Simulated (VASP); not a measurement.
# AlAs in VASP: single point with PBE

Aim: the single point of AlAs with PBE.

All numbers are computed with VASP 6.6.1; they aren't measurements. Logs are shortened: lines on timing, memory, paths and dates and some standing lists are left out, and cuts for length are marked.

### Step 1. The cell of the first run

The cell holds a slab with vacuum, 18 atoms: a = 4.050 Å, b = 5.728 Å, c = 36.580 Å, α = 90.00°, β = 90.00°, γ = 90.00°.

### Step 2. Single point, PBE

The input, INCAR:

```
  PREC = Accurate
  ENCUT = 400
  EDIFF = 1E-6
  ISMEAR = 0
  SIGMA = 0.05
  LREAL = False
  LASPH = True
  NELM = 120
  ALGO = Normal
  ISIF = 2
  LWAVE = False
  LCHARG = True
  LDIPOL = True
  IDIPOL = 3
  DIPOL = 0.5 0.5 0.391
  GGA = PE
  LELF = True
  LVHAR = True
  LVACPOTAV = True
  NBANDS = 51
  GGA_COMPAT = False
  NELMDL = -8
```

The input, KPOINTS:

```
regular mesh
0
Gamma
  8 6 1
```

The input, POSCAR:

```
AlAs
1.0
    4.0501042478      0.0000000000      0.0000000000
    0.0000000000      5.7277123807      0.0000000000
    0.0000000000      0.0000000000     36.5801820138
Al As
9 9
Direct
    0.0000000000      0.1880692210      0.1828539257
    0.5000000000      0.6068650752      0.2219557974
    0.0000000000      0.1123626918      0.2805823998
    0.5000000000      0.6118451480      0.3349745936
    0.0000000000      0.1132554927      0.3907930249
    0.5000000000      0.6131417882      0.4460774803
    1.0000000000      0.1139942644      0.5011675666
    0.5000000000      0.6153151790      0.5566541136
    0.0000000000      0.0781767225      0.6145862928
    0.5000000000      0.3911589286      0.1630584405
    0.0000000000      0.8582067293      0.2251548531
    0.5000000000      0.3650093819      0.2792035814
    0.0000000000      0.8619862259      0.3356755704
    0.5000000000      0.3632008595      0.3906446197
    1.0000000000      0.8629034172      0.4460371831
    0.5000000000      0.3628552208      0.5015916584
    0.0000000000      0.8630924670      0.5562636032
    0.5000000000      0.3823074955      0.6145254145
```

Potentials or basis: VASP PAW PBE potentials, release 64 (Al, As).

The run is started by

```sh
$ cat potpaw_PBE.64/Al/POTCAR potpaw_PBE.64/As/POTCAR > POTCAR
$ mpirun -np 1 vasp_std > vasp.out
```

OUTCAR:

```text
PREC = Accurate
   ENCUT = 400
   EDIFF = 1E-6
   ISMEAR = 0
   LREAL = False
   LASPH = True
   NELM = 120
   ISIF = 2
   GGA = PE
   NELMDL = -8

 ion  position               nearest neighbor table
   1  0.000  0.188  0.183-  11 2.44  10 2.45  10 2.45
   2  0.500  0.607  0.222-  10 2.48  11 2.49  11 2.49  12 2.51
   3  0.000  0.112  0.281-  13 2.47  12 2.49  12 2.49  11 2.50
   4  0.500  0.612  0.335-  13 2.48  13 2.48  12 2.48  14 2.49
   5  0.000  0.113  0.391-  13 2.48  15 2.48  14 2.48  14 2.48
   6  0.500  0.613  0.446-  15 2.48  15 2.48  14 2.48  16 2.49
   7  0.000  0.114  0.501-  17 2.48  16 2.48  16 2.48  15 2.48
   8  0.500  0.615  0.557-  17 2.47  17 2.47  16 2.48  18 2.50
   9  0.000  0.078  0.615-  17 2.46  18 2.67  18 2.67
  10  0.500  0.391  0.163-   1 2.45   1 2.45   2 2.48
  11  0.000  0.858  0.225-   1 2.44   2 2.49   2 2.49   3 2.50
  12  0.500  0.365  0.279-   4 2.48   3 2.49   3 2.49   2 2.51
  13  0.000  0.862  0.336-   3 2.47   5 2.48   4 2.48   4 2.48
  14  0.500  0.363  0.391-   5 2.48   5 2.48   6 2.48   4 2.49
  15  0.000  0.863  0.446-   7 2.48   5 2.48   6 2.48   6 2.48
  16  0.500  0.363  0.502-   7 2.48   7 2.48   8 2.48   6 2.49
  17  0.000  0.863  0.556-   9 2.46   8 2.47   8 2.47   7 2.48
  18  0.500  0.382  0.615-   8 2.50   9 2.67   9 2.67

  LATTYP: Found a simple orthorhombic cell.
 ALAT       =     4.0501042478
 B/A-ratio  =     1.4142135684
 C/A-ratio  =     9.0319112239

  Lattice vectors:

 A1 = (   4.0501042478,   0.0000000000,   0.0000000000)
 A2 = (   0.0000000000,   5.7277123807,   0.0000000000)
 A3 = (   0.0000000000,   0.0000000000,  36.5801820138)

Analysis of symmetry for initial positions (statically):
=====================================================================
 Subroutine PRICEL returns:
 Original cell was already a primitive cell.

 Routine SETGRP: Setting up the symmetry group for a
 simple orthorhombic supercell.

 Subroutine GETGRP returns: Found  2 space group operations
 (whereof  2 operations were pure point group operations)
 out of a pool of  8 trial point group operations.

The static configuration has the point symmetry C_1h.

Analysis of symmetry for dynamics (positions and initial velocities):
=====================================================================
 Subroutine PRICEL returns:
 Original cell was already a primitive cell.

 Routine SETGRP: Setting up the symmetry group for a
 simple orthorhombic supercell.

 Subroutine GETGRP returns: Found  2 space group operations
 (whereof  2 operations were pure point group operations)
 out of a pool of  8 trial point group operations.

The dynamic configuration has the point symmetry C_1h.

 Subroutine INISYM returns: Found  2 space group operations
 (whereof  2 operations are pure point group operations),
[... 138 lines left out ...]
   ISMEAR =     0;   SIGMA  =   0.05  broadening in eV -4-tet -1-fermi 0-gaus
   EFERMI_NEDOS =   21; number of points for ismear=-14 and -15
   IALGO  =     38    algorithm
   IMIX   =      4    mixing-type and parameters
     AMIX     =   0.40;   BMIX     =  1.00
     AMIX_MAG =   1.60;   BMIX_MAG =  1.00
  volume/ion in A,a.u.               =      47.14       318.14
  Fermi-wavevector in a.u.,A,eV,Ry     =   0.719374  1.359419  7.040995  0.517499
  Thomas-Fermi vector in A             =   1.808553
   LORBIT       =      0    0 simple, 1 ext, 2 COOP (PROOUT), +10 PAW based schemes
   GGA     = PE    functional components
   LHFCALC =     F    Hartree Fock is set to
   AEXX    =    0.0000 exact exchange contribution
   IVDW    =     0    specifies the selected vdW correction
   LEPSILON=     F    determine dielectric tensor
   LRPA    =     F    only Hartree local field effects (RPA)
 non-spin polarized calculation
 Gauss-broadening in eV      SIGMA  =   0.05
  energy-cutoff  :      400.00
  volume of cell :      848.58
 maximum number of plane-waves:     15489
 NGX is ok and might be reduce to    28
   NGX = 13   NGY = 19   NGZ =119

 number of electron      72.0000011 magnetization

 dipolmoment           0.000000      0.000000     -0.017906 electrons x Angstroem

 Free energy of the ion-electron system (eV)
  ---------------------------------------------------
  ext. energy  EPLUGINS =         0.00000000
  ---------------------------------------------------
  free energy    TOTEN  =       -81.22141255 eV

  energy without entropy =      -81.22113628  energy(sigma->0) =      -81.22127442

 E-fermi :  -0.1618     XC(G=0):  -4.8886

 val. band max:       -0.2225313783   @ k =   0.0000   0.0000   0.0000
 cond. band min:      -0.1001161203   @ k =   0.5000   0.5000   0.0000
 fundamental gap:      0.1224152581
 Fermi energy:        -0.1618218420

 k-point     1 :       0.0000    0.0000    0.0000
  band No.  band energies     occupation
      1     -12.4370      2.00000
      2     -12.2201      2.00000
      3     -11.8955      2.00000
      4     -11.4814      2.00000
      5     -11.0457      2.00000
      6     -10.7650      2.00000
[... 1009 lines left out ...]
     47       3.4179      0.00000
     48       3.5017      0.00000
 [bands above 48 left out]

------------------------ aborting loop because EDIFF is reached ----------------------------------------

  FORCE on cell =-STRESS in cart. coord.  units (eV):
  Direction    XX          YY          ZZ          XY          YZ          ZX
  --------------------------------------------------------------------------------------
  -------------------------------------------------------------------------------------
  Total       -2.9835154     -4.1755969      0.4859310      0.0000000      1.8390555      0.0000000
  in kB       -5.6330760     -7.8838051      0.9174700      0.0000000      3.4722594      0.0000000
  external PRESSURE =      -4.1998037 kB  Pullay stress =       0.0000000 kB

 VOLUME and BASIS-vectors are now :
 -----------------------------------------------------------------------------
  energy-cutoff  :      400.00
  volume of cell :      848.58
      direct lattice vectors                 reciprocal lattice vectors
     4.050104248  0.000000000  0.000000000     0.246907225  0.000000000  0.000000000
     0.000000000  5.727712381  0.000000000     0.000000000  0.174589772  0.000000000
     0.000000000  0.000000000 36.580182014     0.000000000  0.000000000  0.027337207

 POSITION                                       TOTAL-FORCE (eV/Angst)
 -----------------------------------------------------------------------------------
      0.00000      1.07721      6.68883         0.000000     -0.004764      0.006383
      2.02505      3.47595      8.11918         0.000000     -0.004426      0.012068
      0.00000      0.64358     10.26376         0.000000      0.016585      0.006926
      2.02505      3.50447     12.25343         0.000000     -0.027182      0.014869
      0.00000      0.64869     14.29528         0.000000      0.064490     -0.002627
      2.02505      3.51190     16.31760         0.000000     -0.121890      0.033178
[... 10 lines left out ...]
      0.00000      4.94355     20.34822         0.000000     -0.492196      0.365224
      2.02505      2.18975     22.47945         0.000000     -1.350993      1.000897
 -----------------------------------------------------------------------------------
    total drift:                               -0.000000     -0.000363     -0.000042

  FREE ENERGIE OF THE ION-ELECTRON SYSTEM (eV)
  ---------------------------------------------------
  free  energy   TOTEN  =       -81.2214125478 eV

  energy  without entropy=      -81.2211362823  energy(sigma->0) =      -81.22127442

 vacuum level on the upper side and lower side of the slab         4.314         4.454
```

stdout:

```text
POSCAR found type information on POSCAR AlAs
 POSCAR found :  2 types and      18 ions
 scaLAPACK will be used
 -----------------------------------------------------------------------------
[... 26 lines left out ...]
|     Did not find any points to average over, which means that no vacuum     |
|     field-free region was found. Please increase the size of  your cell     |
|     in the dimension of the dipole correction to obtain accurate            |
|     workfunction values.                                                    |
|                                                                             |
 -----------------------------------------------------------------------------
```

It took 22 min on 1 thread of Intel Xeon Platinum 8259CL at 2.50GHz (Skylake/Cascade Lake), shared host; peak memory 0.8 GiB.

Results:

- Free energy: -81.2214 eV
- Largest force: 2.566 eV/Å
- Band gap on the k mesh: 0.12 eV (least direct gap 0.16 eV)

Forces on the atoms (eV/Å):
```
Al   0.000 -0.005  0.006
Al   0.000 -0.004  0.012
Al   0.000  0.017  0.007
Al   0.000 -0.027  0.015
Al   0.000  0.064 -0.003
Al   0.000 -0.122  0.033
Al   0.000  0.313 -0.095
Al   0.000 -0.675 -0.003
Al   0.000  2.311 -1.115
As   0.000  0.014 -0.037
As   0.000 -0.015 -0.002
As   0.000  0.004 -0.019
As   0.000 -0.013  0.007
As   0.000  0.014 -0.054
As   0.000 -0.064  0.060
As   0.000  0.031 -0.179
As   0.000 -0.492  0.365
As   0.000 -1.351  1.001
```
